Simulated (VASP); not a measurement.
# Nd (Fm-3m) in VASP: density of states with PBE

Aim: the density of states of Nd with PBE.

Everything below comes from runs of VASP 6.6.1. Logs are shortened: lines on timing, memory, paths and dates and some standing lists are left out, and cuts for length are marked.

### 1 The cell of the first run

Symmetry: Fm-3m, No. 225, cubic system. Conventional cell: a = 5.179 Å, b = 5.179 Å, c = 5.179 Å, α = 90.00°, β = 90.00°, γ = 90.00°. Within 4.8 Å of Nd (site symmetry m-3m) lie 12 Nd at 3.66 Å.

### 2 Density of states, PBE, collinear spin, ferromagnetic start

File POSCAR:

```
Nd
1.0
    0.0000000000      2.5894876707      2.5894876707
    2.5894876707      0.0000000000      2.5894876707
    2.5894876707      2.5894876707      0.0000000000
Nd
1
Direct
    0.0000000000      0.0000000000      0.0000000000
```

File INCAR.step1:

```
ALGO     = Normal         # electronic algorithm
EDIFF    = 1E-7           # SCF threshold, eV
ENCUT    = 520            # plane-wave cutoff, eV
GGA      = PE             # functional
ISIF     = 2              # what is computed and relaxed
ISMEAR   = -1             # smearing method
ISPIN    = 2              # spin polarisation
LASPH    = True           # aspherical terms in the spheres
LCHARG   = True           # write CHGCAR
LMAXMIX  = 6              # l up to which the mixer works
LREAL    = False          # projectors in reciprocal space
LWAVE    = False          # write WAVECAR
MAGMOM   = 3              # initial moments
NBANDS   = 17             # bands
NELM     = 150            # most SCF steps
PREC     = Accurate       # precision mode
SIGMA    = 0.08           # smearing width, eV
```

File KPOINTS.step1:

```
k-points
0
Gamma
  12 12 12
```

File INCAR.step2:

```
ALGO     = Normal         # electronic algorithm
EDIFF    = 1E-7           # SCF threshold, eV
ENCUT    = 520            # plane-wave cutoff, eV
GGA      = PE             # functional
ICHARG   = 11             # starting density
ISIF     = 2              # what is computed and relaxed
ISMEAR   = -5             # smearing method
ISPIN    = 2              # spin polarisation
LASPH    = True           # aspherical terms in the spheres
LCHARG   = False          # write CHGCAR
LMAXMIX  = 6              # l up to which the mixer works
LORBIT   = 10             # projections on sites
LREAL    = False          # projectors in reciprocal space
LWAVE    = False          # write WAVECAR
MAGMOM   = 3              # initial moments
NEDOS    = 1001           # points of the DOS
NELM     = 150            # most SCF steps
PREC     = Accurate       # precision mode
SIGMA    = 0.08           # smearing width, eV
```

File KPOINTS.step2:

```
k-points
0
Gamma
  18 18 18
```

Potentials or basis: VASP PAW PBE potentials, release 64 (Nd).

Run with:

```bash
$ cat potpaw_PBE.64/Nd/POTCAR > POTCAR
$ cp INCAR.step1 INCAR
$ cp KPOINTS.step1 KPOINTS
$ mpirun -np 1 vasp_std > vasp.out
$ cp INCAR.step2 INCAR
$ cp KPOINTS.step2 KPOINTS
$ mpirun -np 1 vasp_std > vasp.out
```

OUTCAR:

```text
EDIFF = 1E-7
   ENCUT = 520
   GGA = PE
   ICHARG = 11
   ISIF = 2
   ISMEAR = -5
   ISPIN = 2
   LASPH = True
   LORBIT = 10
   LREAL = False
   NELM = 150
   PREC = Accurate

 ion  position               nearest neighbor table
   1  0.000  0.000  0.000-

  LATTYP: Found a face centered cubic cell.
 ALAT       =     5.1789753414

  Lattice vectors:

 A1 = (   0.0000000000,   2.5894876707,   2.5894876707)
 A2 = (   2.5894876707,   0.0000000000,   2.5894876707)
 A3 = (   2.5894876707,   2.5894876707,   0.0000000000)

Analysis of symmetry for initial positions (statically):
=====================================================================
 Subroutine PRICEL returns:
 Original cell was already a primitive cell.

 Routine SETGRP: Setting up the symmetry group for a
 face centered cubic supercell.

 Subroutine GETGRP returns: Found 48 space group operations
 (whereof 48 operations were pure point group operations)
 out of a pool of 48 trial point group operations.

The static configuration has the point symmetry O_h .

Analysis of symmetry for dynamics (positions and initial velocities):
=====================================================================
 Subroutine PRICEL returns:
 Original cell was already a primitive cell.

 Routine SETGRP: Setting up the symmetry group for a
 face centered cubic supercell.

 Subroutine GETGRP returns: Found 48 space group operations
 (whereof 48 operations were pure point group operations)
 out of a pool of 48 trial point group operations.

The dynamic configuration has the point symmetry O_h .

Analysis of structural, dynamic, and magnetic symmetry:
=====================================================================
 Subroutine PRICEL returns:
 Original cell was already a primitive cell.

 Routine SETGRP: Setting up the symmetry group for a
 face centered cubic supercell.

 Subroutine GETGRP returns: Found 48 space group operations
 (whereof 48 operations were pure point group operations)
 out of a pool of 48 trial point group operations.

The overall configuration has the point symmetry O_h .

 Subroutine INISYM returns: Found 48 space group operations
 (whereof 48 operations are pure point group operations),
 and found     1 'primitive' translations

----------------------------------------------------------------------------------------

                                     Primitive cell

  volume of cell :      34.7273

  direct lattice vectors                    reciprocal lattice vectors
     0.000000000  2.589487671  2.589487671    -0.193088388  0.193088388  0.193088388
     2.589487671  0.000000000  2.589487671     0.193088388 -0.193088388  0.193088388
     2.589487671  2.589487671  0.000000000     0.193088388  0.193088388 -0.193088388

  length of vectors
     3.662088584  3.662088584  3.662088584     0.334438898  0.334438898  0.334438898

  position of ions in fractional coordinates (direct lattice)
     0.000000000  0.000000000  0.000000000

  ion indices of the primitive-cell ions
   primitive index   ion index
                 1           1

----------------------------------------------------------------------------------------

 KPOINTS: k-points

Automatic generation of k-mesh.
 Grid dimensions read from file:
 generate k-points for:   18   18   18

 Generating k-lattice:

  Cartesian coordinates                     Fractional coordinates (reciprocal lattice)
    -0.010727133  0.010727133  0.010727133     0.055555556  0.000000000  0.000000000
     0.010727133 -0.010727133  0.010727133     0.000000000  0.055555556  0.000000000
     0.010727133  0.010727133 -0.010727133     0.000000000  0.000000000  0.055555556

  Length of vectors
     0.018579939  0.018579939  0.018579939

  Shift w.r.t. Gamma in fractional coordinates (k-lattice)
     0.000000000  0.000000000  0.000000000

 TETIRR: Found    806 inequivalent tetrahedra from    34992

 Subroutine IBZKPT returns following result:
 ===========================================

 Found    195 irreducible k-points:

 Following reciprocal coordinates:
            Coordinates               Weight
  0.000000  0.000000  0.000000      1.000000
  0.055556  0.000000  0.000000      8.000000
  0.111111  0.000000  0.000000      8.000000
  0.166667  0.000000  0.000000      8.000000
  0.222222  0.000000  0.000000      8.000000
  0.277778  0.000000  0.000000      8.000000
[... 16 lines left out ...]
 -0.277778  0.055556  0.000000     24.000000
 -0.222222  0.055556  0.000000     24.000000
 [... further k-points ...]
   k-points           NKPTS =    195   k-points in BZ     NKDIM =    195   number of bands    NBANDS=     13
   number of dos      NEDOS =   1001   number of ions     NIONS =      1
   total plane-waves  NPLWV =  21952
   dimension x,y,z NGX =    28 NGY =   28 NGZ =   28
   dimension x,y,z NGXF=    56 NGYF=   56 NGZF=   56
   ions per type =               1
   NGX,Y,Z   is equivalent  to a cutoff of  12.71, 12.71, 12.71 a.u.
   NGXF,Y,Z  is equivalent  to a cutoff of  25.42, 25.42, 25.42 a.u.
 SYSTEM =  unknown system
   PREC   = accura    normal or accurate (medium, high low for compatibility)
   ISTART =      0    job   : 0-new  1-cont  2-samecut
   ICHARG =     11    charge: 1-file 2-atom 10-const
   ISPIN  =      2    spin polarized calculation?
   LNONCOLLINEAR =      F non collinear calculations
   LSORBIT =      F    spin-orbit coupling
   LASPH  =      T    aspherical Exc in radial PAW
   ENCUT  =  520.0 eV  38.22 Ry    6.18 a.u.   6.81  6.81  6.81*2*pi/ulx,y,z
   NELM   =    150;   NELMIN=  2; NELMDL=  0     # of ELM steps
   EDIFF  = 0.1E-06   stopping-criterion for ELM
   LREAL  =      F    real-space projection
   EDIFFG = 0.1E-05   stopping-criterion for IOM
   NSW    =      0    number of steps for IOM
   IBRION =     -1    ionic relax: 0-MD 1-quasi-New 2-CG
   NFREE  =      0    steps in history (QN), initial steepest desc. (CG)
   ISIF   =      2    stress and relaxation
   ISYM   =      2    0-nonsym 1-usesym 2-fastsym
   POTIM  = 0.5000    time-step for ionic-motion
   TEBEG  =    0.0;   TEEND  =   0.0 temperature during run
   PSTRESS=    0.0 pullay stress
   NELECT =      14.0000    total number of electrons
   NUPDOWN=      -1.0000    fix difference up-down
   EMIN   =  10.00;   EMAX   =-10.00  energy-range for DOS
   EFERMI =   0.00;   METHOD = LEGACY
   ISMEAR =    -5;   SIGMA  =   0.08  broadening in eV -4-tet -1-fermi 0-gaus
   EFERMI_NEDOS =   21; number of points for ismear=-14 and -15
   IALGO  =     38    algorithm
   IMIX   =      4    mixing-type and parameters
     AMIX     =   0.40;   BMIX     =  1.00
     AMIX_MAG =   1.60;   BMIX_MAG =  1.00
  volume/ion in A,a.u.               =      34.73       234.35
  Fermi-wavevector in a.u.,A,eV,Ry     =   1.209373  2.285384 19.899656  1.462583
  Thomas-Fermi vector in A             =   2.344953
   LORBIT       =     10    0 simple, 1 ext, 2 COOP (PROOUT), +10 PAW based schemes
   GGA     = PE    functional components
   LHFCALC =     F    Hartree Fock is set to
   AEXX    =    0.0000 exact exchange contribution
   IVDW    =     0    specifies the selected vdW correction
   LEPSILON=     F    determine dielectric tensor
   LRPA    =     F    only Hartree local field effects (RPA)
 spin polarized calculation
 Fermi weights with tetrahedron method with Bloechl corrections
  energy-cutoff  :      520.00
  volume of cell :       34.73
 maximum number of plane-waves:       954

 number of electron      13.9999994 magnetization       4.1506212

 Free energy of the ion-electron system (eV)
  ---------------------------------------------------
  ext. energy  EPLUGINS =         0.00000000
  ---------------------------------------------------
  free energy    TOTEN  =        -6.49212652 eV

  energy without entropy =       -6.49212652  energy(sigma->0) =       -6.49212652

 E-fermi :   4.5633     XC(G=0):  -9.8136

 val. band max:        4.5800443097   @ k =  -0.2222   0.2778   0.1111
 cond. band min:       4.5490076469   @ k =   0.3889   0.3333   0.0000
 fundamental gap:     -0.0310366629
 Fermi energy:         4.5632666949

 spin component 1

 k-point     1 :       0.0000    0.0000    0.0000
  band No.  band energies     occupation
      1     -32.7806      1.00000
      2     -13.4476      1.00000
      3     -13.4476      1.00000
      4     -13.4476      1.00000
      5       0.5019      1.00000
      6       4.3398      1.00000
      7       4.3398      1.00000
      8       4.3400      1.00000
      9       4.7607      0.00000
     10       4.7607      0.00000
     11       4.7611      0.00000
     12       4.7747      0.00000
     13       6.1292      0.00000
[... 353 lines left out ...]
 k-point    24 :      -0.2222    0.0556    0.0000
  band No.  band energies     occupation
      1     -32.7155      1.00000
      2     -14.0174      1.00000
      3     -13.5568      1.00000
      4     -13.5050      1.00000
      5       1.9301      1.00000
      6       4.1536      1.00000
      7       4.1623      1.00000
      8       4.3304      1.00000
      9       4.5246      0.99865
     10       4.6597      0.00000
     11       4.8391      0.00000
     12       4.8417      0.00000
     13       5.8090      0.00000

 [... further k-points ...]

 spin component 2

 k-point     1 :       0.0000    0.0000    0.0000
  band No.  band energies     occupation
      1     -31.1316      1.00000
      2     -12.1171      1.00000
      3     -12.1171      1.00000
      4     -12.1171      1.00000
      5       1.4363      1.00000
      6       6.2343      0.00000
      7       6.4891      0.00000
      8       6.4891      0.00000
      9       6.4891      0.00000
     10       7.1557      0.00000
     11       7.1557      0.00000
     12       7.1557      0.00000
     13       7.6090      0.00000
[... 353 lines left out ...]
 k-point    24 :      -0.2222    0.0556    0.0000
  band No.  band energies     occupation
      1     -31.0609      1.00000
      2     -12.7227      1.00000
      3     -12.2314      1.00000
      4     -12.1759      1.00000
      5       2.8988      1.00000
      6       5.7555      0.00000
      7       6.3033      0.00000
      8       6.5217      0.00000
      9       6.5569      0.00000
     10       7.0985      0.00000
     11       7.1014      0.00000
     12       7.1663      0.00000
     13       7.5561      0.00000

 [... further k-points ...]
[... 5 lines left out ...]
  --------------------------------------------------------------------------------------
  -------------------------------------------------------------------------------------
  Total       -2.2879948     -2.2879948     -2.2879948     -0.0000000      0.0000000      0.0000000
  in kB     -105.5587110   -105.5587110   -105.5587110     -0.0000000      0.0000000      0.0000000
  external PRESSURE =    -105.5587110 kB  Pullay stress =       0.0000000 kB

 VOLUME and BASIS-vectors are now :
 -----------------------------------------------------------------------------
  energy-cutoff  :      520.00
  volume of cell :       34.73
      direct lattice vectors                 reciprocal lattice vectors
     0.000000000  2.589487671  2.589487671    -0.193088388  0.193088388  0.193088388
     2.589487671  0.000000000  2.589487671     0.193088388 -0.193088388  0.193088388
     2.589487671  2.589487671  0.000000000     0.193088388  0.193088388 -0.193088388

 POSITION                                       TOTAL-FORCE (eV/Angst)
 -----------------------------------------------------------------------------------
      0.00000      0.00000      0.00000         0.000000      0.000000      0.000000
 -----------------------------------------------------------------------------------
    total drift:                                0.000000     -0.000000     -0.000000

  FREE ENERGIE OF THE ION-ELECTRON SYSTEM (eV)
  ---------------------------------------------------
  free  energy   TOTEN  =        -6.4921265182 eV

  energy  without entropy=       -6.4921265182  energy(sigma->0) =       -6.49212652

 total charge

# of ion       s       p       d       f       tot
--------------------------------------------------
    1        2.026   5.365   0.558   3.247  11.196

 magnetization (x)

# of ion       s       p       d       f       tot
--------------------------------------------------
    1       -0.005  -0.093   0.229   3.222   3.353
```

Wall time 3.8 min (1 thread of Intel Xeon Platinum 8488C (Sapphire Rapids), shared host); peak memory 0.28 GiB.

Results:

```
Net moment                                            : 4.15 μB per cell
Site moments                                          : Nd +3.35 μB
Valence electrons inside the program's atomic spheres : Nd 11.20
```

Levels at points of the mesh, in eV from the Fermi level:
Spin up:
| k point | band 5 | band 6 | band 7 | band 8 | band 9 | band 10 | band 11 | band 12 | band 13 |
| --- | --- | --- | --- | --- | --- | --- | --- | --- | --- |
| (0.00, 0.00, 0.00) | -4.06 | -0.22 | -0.22 | -0.22 | 0.20 | 0.20 | 0.20 | 0.21 | 1.57 |
| (0.50, 0.00, 0.00) | -2.05 | -0.51 | -0.51 | -0.21 | -0.01 | 0.44 | 0.44 | 0.59 | 1.41 |
| (0.50, 0.50, 0.00) | -2.01 | -1.40 | -0.50 | -0.47 | -0.47 | 0.28 | 0.41 | 0.41 | 0.78 |
Spin down:
```
           k point  band 3  band 4  band 5  band 6  band 7  band 8
(0.00, 0.00, 0.00)  -16.68  -16.68   -3.13    1.67    1.93    1.93
(0.50, 0.00, 0.00)  -16.83  -16.83   -1.01    1.58    2.04    2.20
(0.50, 0.50, 0.00)  -17.11  -17.11   -1.37   -0.35    2.00    2.19
```

Caveat: the magnetic or orbital state may not be the lowest; spin-orbit coupling is left out, which moves the levels of the heavy elements; tetrahedron occupations give inexact forces and stress in metals.
